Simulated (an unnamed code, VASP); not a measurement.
**One calculation of AlO2, two programs**

```
CELL_PARAMETERS angstrom
9.44000 0.00000 0.00000
0.00000 5.68000 0.00000
0.00000 0.00000 8.84000
ATOMIC_POSITIONS crystal
Al 0.14600 0.12500 0.47600
Al 0.14600 0.12500 0.97600
Al 0.14600 0.62500 0.47600
Al 0.14600 0.62500 0.97600
Al 0.85400 0.37500 0.02400
Al 0.85400 0.37500 0.52400
Al 0.85400 0.87500 0.02400
Al 0.85400 0.87500 0.52400
Al 0.35400 0.37500 0.22600
Al 0.35400 0.37500 0.72600
Al 0.35400 0.87500 0.22600
Al 0.35400 0.87500 0.72600
Al 0.64600 0.12500 0.27400
Al 0.64600 0.12500 0.77400
Al 0.64600 0.62500 0.27400
Al 0.64600 0.62500 0.77400
O 0.80100 0.12500 0.14350
O 0.80100 0.12500 0.64350
O 0.80100 0.62500 0.14350
O 0.80100 0.62500 0.64350
O 0.19900 0.37500 0.35650
O 0.19900 0.37500 0.85650
O 0.19900 0.87500 0.35650
O 0.19900 0.87500 0.85650
O 0.69900 0.37500 0.39350
O 0.69900 0.37500 0.89350
O 0.69900 0.87500 0.39350
O 0.69900 0.87500 0.89350
O 0.30100 0.12500 0.10650
O 0.30100 0.12500 0.60650
O 0.30100 0.62500 0.10650
O 0.30100 0.62500 0.60650
O 0.94400 0.12500 0.40100
O 0.94400 0.12500 0.90100
O 0.94400 0.62500 0.40100
O 0.94400 0.62500 0.90100
O 0.05600 0.37500 0.09900
O 0.05600 0.37500 0.59900
O 0.05600 0.87500 0.09900
O 0.05600 0.87500 0.59900
O 0.55600 0.37500 0.15100
O 0.55600 0.37500 0.65100
O 0.55600 0.87500 0.15100
O 0.55600 0.87500 0.65100
O 0.44400 0.12500 0.34900
O 0.44400 0.12500 0.84900
O 0.44400 0.62500 0.34900
O 0.44400 0.62500 0.84900
```

Alike in both runs: task single point; functional PBE; k mesh 1 × 2 × 2; occupations gaussian, width 0.05 eV; no spin polarisation.

|  | VASP | unnamed code |
| --- | --- | --- |
| version | VASP 6.6.1 | unnamed code |
| potentials or method | VASP PAW PBE potentials, release 64 (Al, O) | scalar-relativistic, plane waves, PAW |
| plane-wave cutoff (eV) | 520 | 420 |
| valence electrons in the cell | 240 | 240 |

```csv
,VASP,unnamed code,unnamed code less VASP
gap on the k mesh at the Fermi level (eV),none,none,-
rms of the force components (eV/Å),0.563,0.563,0.0000
```

Atom by atom the forces differ by 0.003 eV/Å (rms over components). A gap of «none» marks a metal or a gap that the smearing closes. With one functional, cell and mesh, what is left measures potentials, basis and numerics.

The k mesh is coarse, so the values compare programs but aren't converged.

Cost of the runs:

|  | VASP | unnamed code |
| --- | --- | --- |
| wall time | not given | 6.8 s |
| run on | 1 core | 4 threads |
| processor | Intel Xeon Platinum 8375C (Ice Lake) | Arm Neoverse V1 |
| launch command | `mpirun -np 1 vasp_std > vasp.out` | `dft run input.yaml --threads 4 --pin off --max-ram 10240MiB --backend cpu --events-out ev --progress --plain --runs-dir out` |

Each time is that of a single run on a shared host, so it is rough. A time includes anything else that the run computed. The unnamed code was a development build.
